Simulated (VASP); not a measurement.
# C in VASP: vibrations by perturbation theory with PBE

Aim: the vibrations by perturbation theory of C with PBE.

Everything below comes from runs of VASP 6.6.1. Logs are shortened: lines on timing, memory, paths and dates and some standing lists are left out, and cuts for length are marked.

## 1. The cell of the first run

The cell holds a slab with vacuum, 2 atoms: a = 2.467 Å, b = 2.467 Å, c = 12.000 Å, α = 90.00°, β = 90.00°, γ = 120.00°.

## 2. Vibrations by perturbation theory, PBE

File INCAR:

```
SYSTEM = C
ALGO     = Normal         ! electronic algorithm
EDIFF    = 1E-8           ! SCF threshold, eV
ENCUT    = 600            ! plane-wave cutoff, eV
GGA      = PE             ! functional
GGA_COMPAT= .FALSE.      
IBRION   = 8              ! ionic algorithm
ISIF     = 2              ! what is computed and relaxed
ISMEAR   = 0              ! smearing method
LASPH    = .TRUE.         ! aspherical terms in the spheres
LCHARG   = .FALSE.        ! write CHGCAR
LREAL    = .FALSE.        ! projectors in reciprocal space
LWAVE    = .FALSE.        ! write WAVECAR
NELM     = 120            ! most SCF steps
NELMDL   = -8           
NSW      = 1              ! ionic steps
PREC     = Accurate       ! precision mode
SIGMA    = 0.1            ! smearing width, eV
```

File KPOINTS:

```
k-points
0
G
  12 12 1
  0 0 0
```

File POSCAR:

```
C
1.0
    2.4670000000      0.0000000000      0.0000000000
   -1.2335000000      2.1364846711      0.0000000000
    0.0000000000      0.0000000000     12.0000000000
C
2
Direct
    0.3333333333      0.6666666667      0.5000000000
    0.6666666667      0.3333333333      0.5000000000
```

Potentials or basis: VASP PAW PBE potentials, release 64 (C).

Started as:

```sh
> cat potpaw_PBE.64/C/POTCAR > POTCAR
> mpirun -np 1 vasp_std > vasp.out
```

OUTCAR:

```text
SYSTEM = C
   EDIFF = 1E-8
   ENCUT = 600
   GGA = PE
   IBRION = 8
   ISIF = 2
   ISMEAR = 0
   LASPH = .TRUE.
   LREAL = .FALSE.
   NELM = 120
   NELMDL = -8
   NSW = 1
   PREC = Accurate

 ion  position               nearest neighbor table
   1  0.333  0.667  0.500-   2 1.42   2 1.42   2 1.42
   2  0.667  0.333  0.500-   1 1.42   1 1.42   1 1.42

  LATTYP: Found a hexagonal cell.
 ALAT       =     2.4670000000
 C/A-ratio  =     4.8642075395

  Lattice vectors:

 A1 = (   2.4670000000,   0.0000000000,   0.0000000000)
 A2 = (  -1.2335000000,   2.1364846711,   0.0000000000)
 A3 = (   0.0000000000,   0.0000000000,  12.0000000000)

Analysis of symmetry for initial positions (statically):
=====================================================================
 Subroutine PRICEL returns:
 Original cell was already a primitive cell.

 Routine SETGRP: Setting up the symmetry group for a
 hexagonal supercell.

 Subroutine GETGRP returns: Found 24 space group operations
 (whereof 24 operations were pure point group operations)
 out of a pool of 24 trial point group operations.

The static configuration has the point symmetry D_6h.

Analysis of symmetry for dynamics (positions and initial velocities):
=====================================================================
 Subroutine PRICEL returns:
 Original cell was already a primitive cell.

 Routine SETGRP: Setting up the symmetry group for a
 hexagonal supercell.

 Subroutine GETGRP returns: Found 24 space group operations
 (whereof 24 operations were pure point group operations)
 out of a pool of 24 trial point group operations.

The dynamic configuration has the point symmetry D_6h.

 Subroutine INISYM returns: Found 24 space group operations
 (whereof 24 operations are pure point group operations),
 and found     1 'primitive' translations

----------------------------------------------------------------------------------------

                                     Primitive cell

  volume of cell :      63.2485

  direct lattice vectors                    reciprocal lattice vectors
     2.467000000  0.000000000  0.000000000     0.405350628  0.234029294  0.000000000
    -1.233500000  2.136484671  0.000000000     0.000000000  0.468058589  0.000000000
     0.000000000  0.000000000 12.000000000     0.000000000  0.000000000  0.083333333

  length of vectors
     2.467000000  2.467000000 12.000000000     0.468058589  0.468058589  0.083333333

  position of ions in fractional coordinates (direct lattice)
     0.333333333  0.666666667  0.500000000
     0.666666667  0.333333333  0.500000000

  ion indices of the primitive-cell ions
   primitive index   ion index
                 1           1
                 2           2

----------------------------------------------------------------------------------------

 KPOINTS: k-points

Automatic generation of k-mesh.
 Grid dimensions read from file:
 generate k-points for:   12   12    1

 Generating k-lattice:

  Cartesian coordinates                     Fractional coordinates (reciprocal lattice)
     0.033779219  0.019502441  0.000000000     0.083333333  0.000000000  0.000000000
     0.000000000  0.039004882  0.000000000     0.000000000  0.083333333  0.000000000
     0.000000000  0.000000000  0.083333333     0.000000000  0.000000000  1.000000000

[... 74 lines left out ...]
   LORBIT       =      0    0 simple, 1 ext, 2 COOP (PROOUT), +10 PAW based schemes
   GGA     = PE    functional components
   LHFCALC =     F    Hartree Fock is set to
   AEXX    =    0.0000 exact exchange contribution
   IVDW    =     0    specifies the selected vdW correction
   LEPSILON=     F    determine dielectric tensor
   LRPA    =     F    only Hartree local field effects (RPA)
 non-spin polarized calculation
 Gauss-broadening in eV      SIGMA  =   0.10
  energy-cutoff  :      600.00
  volume of cell :       63.25
 maximum number of plane-waves:      2145
 NGX is ok and might be reduce to    20

--------------------------------------- Ionic step        1  -------------------------------------------

 number of electron       8.0000000 magnetization

 Free energy of the ion-electron system (eV)
  ---------------------------------------------------
  ext. energy  EPLUGINS =         0.00000000
  ---------------------------------------------------
  free energy    TOTEN  =       -18.45062859 eV

  energy without entropy =      -18.44906140  energy(sigma->0) =      -18.44984500

 E-fermi :  -1.7468     XC(G=0):  -3.5711

 val. band max:       -1.7468020509   @ k =   0.3333   0.3333   0.0000
 cond. band min:      -1.7468020456   @ k =   0.3333   0.3333   0.0000
 fundamental gap:      0.0000000052
 Fermi energy:        -1.7468020480

 k-point     1 :       0.0000    0.0000    0.0000
  band No.  band energies     occupation
      1     -21.2596      2.00000
      2      -9.3558      2.00000
      3      -4.7939      2.00000
      4      -4.7939      2.00000
      5       1.4639      0.00000
      6       2.6056      0.00000
      7       3.4652      0.00000
      8       6.5848      0.00000
[... 188 lines left out ...]
 k-point    19 :       0.3333    0.3333    0.0000
  band No.  band energies     occupation
      1     -14.3451      2.00000
      2     -14.3451      2.00000
      3     -12.2990      2.00000
      4      -1.7468      1.00000
      5      -1.7468      1.00000
      6       8.8628      0.00000
      7      11.1149      0.00000
      8      11.1149      0.00000

------------------------ aborting loop because EDIFF is reached ----------------------------------------

  FORCE on cell =-STRESS in cart. coord.  units (eV):
  Direction    XX          YY          ZZ          XY          YZ          ZX
  --------------------------------------------------------------------------------------
  -------------------------------------------------------------------------------------
  Total       -0.0014335     -0.0014335     -0.0371955     -0.0000000     -0.0000000      0.0000000
  in kB       -0.0363124     -0.0363124     -0.9422168     -0.0000000     -0.0000000      0.0000000
  external PRESSURE =      -0.3382805 kB  Pullay stress =       0.0000000 kB

 VOLUME and BASIS-vectors are now :
 -----------------------------------------------------------------------------
  energy-cutoff  :      600.00
  volume of cell :       63.25
      direct lattice vectors                 reciprocal lattice vectors
     2.467000000  0.000000000  0.000000000     0.405350628  0.234029294  0.000000000
    -1.233500000  2.136484671  0.000000000     0.000000000  0.468058589  0.000000000
     0.000000000  0.000000000 12.000000000     0.000000000  0.000000000  0.083333333

 POSITION                                       TOTAL-FORCE (eV/Angst)
 -----------------------------------------------------------------------------------
     -0.00000      1.42432      6.00000         0.000000      0.000000      0.000000
      1.23350      0.71216      6.00000        -0.000000      0.000000      0.000000
 -----------------------------------------------------------------------------------
    total drift:                               -0.000000      0.000000     -0.000000

  FREE ENERGIE OF THE ION-ELECTRON SYSTEM (eV)
  ---------------------------------------------------
  free  energy   TOTEN  =       -18.4506285932 eV

  energy  without entropy=      -18.4490613999  energy(sigma->0) =      -18.44984500

[... ionic steps 2 to 3 ...]

--------------------------------------- Ionic step        4  -------------------------------------------

------------------------ aborting loop because EDIFF is reached ----------------------------------------

[... ionic steps 5 to 5 ...]

--------------------------------------- Ionic step        6  -------------------------------------------

 Free energy of the ion-electron system (eV)
  ---------------------------------------------------
  ---------------------------------------------------
  free energy    TOTEN  =        -0.14561892 eV

  energy without entropy =       -0.14561892

------------------------ aborting loop because EDIFF is reached ----------------------------------------

 INTERNAL STRAIN TENSOR  FOR ION    1  DIRECTION 3   (eV/Angst):
 -----------------------------------------------------------------------------
     0.00000  0.00000  0.00000
     0.00000  0.00000  0.00000
     0.00000 -0.00000  0.00000

 INTERNAL STRAIN TENSOR FOR ION    2 for displacements in x,y,z  (eV/Angst):
          X           Y           Z          XY          YZ          ZX
  --------------------------------------------------------------------------------
  x    -0.00000     0.00000     0.00000    -0.07141     0.00000     0.00000
  y    -0.07141     0.07141    -0.00000    -0.00000     0.00000     0.00000
  z     0.00000     0.00000     0.00000     0.00000     0.00000     0.00000

 SECOND DERIVATIVES (NOT SYMMETRIZED)
 ------------------------------------
               1X          1Y          1Z          2X          2Y          2Z
  1X   -42.060856   -0.000000    0.000000   42.060856    0.000000    0.000000
  1Y     0.000000  -42.060856    0.000000   -0.000000   42.060856    0.000000
  1Z    -0.000000    0.000000  -16.739463    0.000000    0.000000   16.739463
  2X    42.060856    0.000000    0.000000  -42.060856   -0.000000    0.000000
  2Y    -0.000000   42.060856    0.000000    0.000000  -42.060856    0.000000
  2Z     0.000000    0.000000   16.739463   -0.000000    0.000000  -16.739463

 Eigenvectors and eigenvalues of the dynamical matrix
 ----------------------------------------------------

   1 f  =   41.372827 THz   259.953136 2PiTHz 1380.048947 cm-1   171.104185 meV
             X         Y         Z           dx          dy          dz
     -0.000000  1.424323  6.000000     0.707107    0.000000   -0.000000
      1.233500  0.712162  6.000000    -0.707107   -0.000000    0.000000
[... 21 lines left out ...]
   6 f  =    0.000000 THz     0.000000 2PiTHz    0.000000 cm-1     0.000000 meV
             X         Y         Z           dx          dy          dz
     -0.000000  1.424323  6.000000     0.000000    0.707107    0.000000
      1.233500  0.712162  6.000000    -0.000000    0.707107    0.000000

--------------------------------------------------------------------------------------------------------

 ELASTIC MODULI CONTR FROM IONIC RELAXATION (kBar)
 Direction    XX          YY          ZZ          XY          YZ          ZX
 --------------------------------------------------------------------------------
 XX          -0.0031      0.0031     -0.0000     -0.0000      0.0000      0.0000
 YY           0.0031     -0.0031      0.0000      0.0000      0.0000      0.0000
 ZZ          -0.0000      0.0000     -0.0000     -0.0000      0.0000      0.0000
 XY          -0.0000      0.0000     -0.0000     -0.0031      0.0000      0.0000
 YZ           0.0000      0.0000      0.0000      0.0000      0.0000      0.0000
 ZX           0.0000      0.0000      0.0000      0.0000      0.0000      0.0000
 --------------------------------------------------------------------------------
```

It took 84 s on 1 thread of Intel Xeon (Emerald Rapids), shared host; peak memory 0.26 GiB.

Results:

* Highest phonon frequency at Γ: 1380 cm⁻¹

Phonon frequencies in cm⁻¹ (negative: imaginary):
```tsv
q point	frequencies
(0.000, 0.000, 0.000)	0 0 0 871 1380 1380
```

Caveat: there is no dipole correction, which matters where the two faces differ.
